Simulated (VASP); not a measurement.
# Al3Pd (P1) in VASP: a series of runs, part 2 of 2

VASP 6.6.1. The steps go on from the part before.

## (4) Single point, PBEsol

File INCAR:

```
PREC     = Accurate       # precision mode
ENCUT    = 520            # plane-wave cutoff, eV
EDIFF    = 1E-6           # SCF threshold, eV
ISMEAR   = 1              # smearing method
SIGMA    = 0.1            # smearing width, eV
LREAL    = False          # projectors in reciprocal space
LASPH    = True           # aspherical terms in the spheres
NELM     = 60             # most SCF steps
ALGO     = Normal         # electronic algorithm
ISIF     = 2              # what is computed and relaxed
LWAVE    = False          # write WAVECAR
LCHARG   = False          # write CHGCAR
GGA      = PS             # functional
NBANDS   = 18             # bands
```

File KPOINTS:

```
Automatic mesh
0
Gamma
  4 4 4
```

File POSCAR:

```
Al3Pd
1.0
    3.9022800000      0.0268200000     -0.0140200000
    0.0268200000      3.9178300000      0.0067400000
   -0.0140200000      0.0067400000      3.9476800000
Al Pd
3 1
Direct
    0.9833800000      0.4810900000      0.4730200000
    0.4706800000      0.9964500000      0.5086200000
    0.5171387797      0.5548037194      0.9528122102
    0.0111900000      0.9991600000      0.0361700000
```

Potentials or basis: VASP PAW PBE potentials, release 64 (Al, Pd).

Started as:

```bash
> cat potpaw_PBE.64/Al/POTCAR potpaw_PBE.64/Pd/POTCAR > POTCAR
> mpirun -np 1 vasp_std > vasp.out
```

OUTCAR:

```text
PREC = Accurate
   ENCUT = 520
   EDIFF = 1E-6
   ISMEAR = 1
   LREAL = False
   LASPH = True
   NELM = 60
   ISIF = 2
   GGA = PS

 ion  position               nearest neighbor table
   1  0.983  0.481  0.473-   4 2.56   3 2.65   4 2.66   2 2.67   3 2.75   2 2.78   2 2.80   3 2.82
                             2 2.83   4 2.91   3 2.95   4 3.02
   2  0.471  0.996  0.509-   3 2.46   4 2.58   1 2.67   4 2.76   1 2.78   1 2.80   3 2.80   3 2.82
                             4 2.83   1 2.83   4 2.95   3 3.10
   3  0.517  0.555  0.953-   2 2.46   4 2.64   4 2.64   1 2.65   1 2.75   2 2.80   2 2.82   1 2.82
                             4 2.90   1 2.95   4 2.98   2 3.10
   4  0.011  0.999  0.036-   1 2.56   2 2.58   3 2.64   3 2.64   1 2.66   2 2.76   2 2.83   3 2.90
                             1 2.91   2 2.95   3 2.98   1 3.02

  LATTYP: Found a triclinic cell.
 ALAT       =     3.9023973492
 B/A-ratio  =     1.4072820776
 C/A-ratio  =     1.7511090164
 COS(alpha) =     0.0010941547
 COS(beta)  =     0.5830483378
 COS(gamma) =     0.7008075008

  Lattice vectors:

 A1 = (   3.9022800000,   0.0268200000,  -0.0140200000)
 A2 = (   3.8754600000,  -3.8910100000,  -0.0207600000)
 A3 = (   3.9431200000,   3.9379100000,  -3.9549600000)

Analysis of symmetry for initial positions (statically):
=====================================================================
 Subroutine PRICEL returns:
 Original cell was already a primitive cell.

 Routine SETGRP: Setting up the symmetry group for a
 triclinic supercell.

 Subroutine GETGRP returns: Found  1 space group operations
 (whereof  1 operations were pure point group operations)
 out of a pool of  2 trial point group operations.

The static configuration has the point symmetry C_1 .

Analysis of symmetry for dynamics (positions and initial velocities):
=====================================================================
 Subroutine PRICEL returns:
 Original cell was already a primitive cell.
[... 126 lines left out ...]
   EFERMI =   0.00;   METHOD = LEGACY
   ISMEAR =     1;   SIGMA  =   0.10  broadening in eV -4-tet -1-fermi 0-gaus
   EFERMI_NEDOS =   21; number of points for ismear=-14 and -15
   IALGO  =     38    algorithm
   IMIX   =      4    mixing-type and parameters
     AMIX     =   0.40;   BMIX     =  1.00
     AMIX_MAG =   1.60;   BMIX_MAG =  1.00
  volume/ion in A,a.u.               =      15.09       101.82
  Fermi-wavevector in a.u.,A,eV,Ry     =   1.113696  2.104579 16.875547  1.240318
  Thomas-Fermi vector in A             =   2.250283
   LORBIT       =      0    0 simple, 1 ext, 2 COOP (PROOUT), +10 PAW based schemes
   GGA     = PS    functional components
   LHFCALC =     F    Hartree Fock is set to
   AEXX    =    0.0000 exact exchange contribution
   IVDW    =     0    specifies the selected vdW correction
   LEPSILON=     F    determine dielectric tensor
   LRPA    =     F    only Hartree local field effects (RPA)
 non-spin polarized calculation
 Methfessel and Paxton  Order N= 1 SIGMA  =   0.10
  energy-cutoff  :      520.00
  volume of cell :       60.35
 maximum number of plane-waves:      1640
 NGX is ok and might be reduce to    30
   NGX = 15   NGY = 15   NGZ = 15

 number of electron      19.0000001 magnetization

 Free energy of the ion-electron system (eV)
  ---------------------------------------------------
  ext. energy  EPLUGINS =         0.00000000
  ---------------------------------------------------
  free energy    TOTEN  =       -19.37310124 eV

  energy without entropy =      -19.37446788  energy(sigma->0) =      -19.37355679

 E-fermi :   9.9102     XC(G=0): -11.2237

 val. band max:        9.9096319526   @ k =  -0.0000   0.5000   0.0000
 cond. band min:       9.9246332016   @ k =   0.5000  -0.0000   0.0000
 fundamental gap:      0.0150012491
 Fermi energy:         9.9102469365

 k-point     1 :       0.0000    0.0000    0.0000
  band No.  band energies     occupation
      1      -1.7680      2.00000
      2       4.1774      2.00000
      3       4.1937      2.00000
      4       5.5212      2.00000
      5       5.5436      2.00000
      6       5.6252      2.00000
[... 481 lines left out ...]
      5       4.8811      2.00000
      6       5.0761      2.00000
[... 10 lines left out ...]
     17      17.0963      0.00000
     18      18.8517      0.00000

 [... further k-points ...]
[... 5 lines left out ...]
  --------------------------------------------------------------------------------------
  -------------------------------------------------------------------------------------
  Total        0.6944565      1.5015525      2.2609978     -0.4569824     -0.8775168      0.2290211
  in kB       18.4364357     39.8632247     60.0249837    -12.1319704    -23.2963217      6.0800546
  external PRESSURE =      39.4415480 kB  Pullay stress =       0.0000000 kB

 VOLUME and BASIS-vectors are now :
 -----------------------------------------------------------------------------
  energy-cutoff  :      520.00
  volume of cell :       60.35
      direct lattice vectors                 reciprocal lattice vectors
     3.902280000  0.026820000 -0.014020000     0.256275792 -0.001755939  0.000913149
     0.026820000  3.917830000  0.006740000    -0.001755939  0.255256117 -0.000442043
    -0.014020000  0.006740000  3.947680000     0.000913149 -0.000442043  0.253317336

 POSITION                                       TOTAL-FORCE (eV/Angst)
 -----------------------------------------------------------------------------------
      3.84370      1.91439      1.85679         0.174161      0.369073      0.061150
      1.85632      3.91997      2.00799         0.416376      0.747106     -0.789088
      2.01954      2.19392      3.75789        -0.360261     -1.275870      1.101006
      0.06996      3.91508      0.14937        -0.230277      0.159691     -0.373068
 -----------------------------------------------------------------------------------
    total drift:                               -0.000269      0.000345     -0.000855

  FREE ENERGIE OF THE ION-ELECTRON SYSTEM (eV)
  ---------------------------------------------------
  free  energy   TOTEN  =       -19.3731012422 eV

  energy  without entropy=      -19.3744678769  energy(sigma->0) =      -19.37355679
```

stdout:

```text
POSCAR found type information on POSCAR AlPd
 POSCAR found :  2 types and       4 ions
 scaLAPACK will be used
 -----------------------------------------------------------------------------
|                                                                             |
|                                                                             |
|     You enforced a specific xc type in the INCAR file but a different       |
|     I HOPE YOU KNOW WHAT YOU ARE DOING!                                     |
|                                                                             |
 -----------------------------------------------------------------------------

 LDA part: xc-table for (Slater+PW92), standard interpolation
 POSCAR, INCAR and KPOINTS ok, starting setup
 FFT: planning ... GRIDC
 FFT: planning ... GRID_SOFT
 FFT: planning ... GRID
 WAVECAR not read
 entering main loop
```

Wall time 58 s (1 thread of Intel Xeon 8259CL, shared host); peak memory 0.19 GiB.

What came out:

| Item | Value |
| --- | --- |
| Free energy | -19.3731 eV |
| Pressure | 3.9 GPa |
| Largest force | 1.723 eV/Å |

Forces in eV/Å, atoms in the order of the input:
```
Al   0.174  0.369  0.061
Al   0.416  0.747 -0.789
Al  -0.360 -1.276  1.101
Pd  -0.230  0.160 -0.373
```

Stress tensor (GPa, compression positive):
```
 1.84 -1.21  0.61
-1.21  3.99 -2.33
 0.61 -2.33  6.00
```

Caveat: the k points lie up to 0.40 Å⁻¹ apart; the PAW data sets were made with another functional, which shifts forces and pressure a little.

## (5) Single point, PBEsol

File INCAR:

```
SYSTEM = Al3Pd
  PREC = Accurate
  ENCUT = 520
  EDIFF = 1E-6
  ISMEAR = 1
  SIGMA = 0.1
  LREAL = .FALSE.
  LASPH = .TRUE.
  NELM = 100
  ALGO = Normal
  ISIF = 2
  LWAVE = .FALSE.
  LCHARG = .FALSE.
  GGA = PS
  NBANDS = 18
```

File KPOINTS:

```
regular mesh
0
G
  4 4 4
  0 0 0
```

Edit POSCAR of step 4 so:

```diff
@@ -10,3 +10,3 @@
     0.4706800000      0.9964500000      0.5086200000
-    0.5171387797      0.5548037194      0.9528122102
+    0.5170948812      0.5611851223      0.9528011591
     0.0111900000      0.9991600000      0.0361700000
```

Started as:

```bash
> cat potpaw_PBE.64/Al/POTCAR potpaw_PBE.64/Pd/POTCAR > POTCAR
> mpirun -np 1 vasp_std > vasp.out
```

It took 55 s on 1 thread of Intel Xeon 8259CL, shared host; peak memory 0.19 GiB.

It converged, with:

```
Free energy   : -19.3393 eV
Pressure      : 4.3 GPa
Largest force : 1.861 eV/Å
```

Forces in eV/Å, atoms in the order of the input:
```
Al   0.171  0.369  0.070
Al   0.407  0.859 -0.839
Al  -0.348 -1.426  1.144
Pd  -0.230  0.199 -0.375
```

Stress tensor (GPa, compression positive):
```
 2.12 -1.17  0.67
-1.17  4.38 -2.74
 0.67 -2.74  6.27
```

Levels at points of the mesh, in eV from the Fermi level:
```tsv
k point	band 7	band 8	band 9	band 10	band 11	band 12
(0.00, 0.00, 0.00)	-2.92	-2.66	-2.65	-0.56	1.23	1.32
(0.50, 0.00, 0.00)	-3.76	-0.18	0.00	0.19	0.38	0.89
(0.00, 0.50, 0.00)	-3.76	-0.47	0.02	0.08	0.64	1.02
(0.50, 0.50, 0.00)	-3.81	-3.39	-3.17	0.76	2.53	2.96
(0.00, 0.00, 0.50)	-3.81	0.08	0.15	0.24	0.75	0.79
(0.50, 0.00, 0.50)	-3.81	-3.45	-3.13	0.49	2.64	3.00
(0.00, 0.50, 0.50)	-3.82	-3.46	-3.13	0.67	2.77	3.24
(0.50, 0.50, 0.50)	-4.17	-3.77	-3.72	-1.87	-1.26	-1.16
```

Caveat: the k points lie up to 0.40 Å⁻¹ apart; the PAW data sets were made with another functional, which shifts forces and pressure a little.
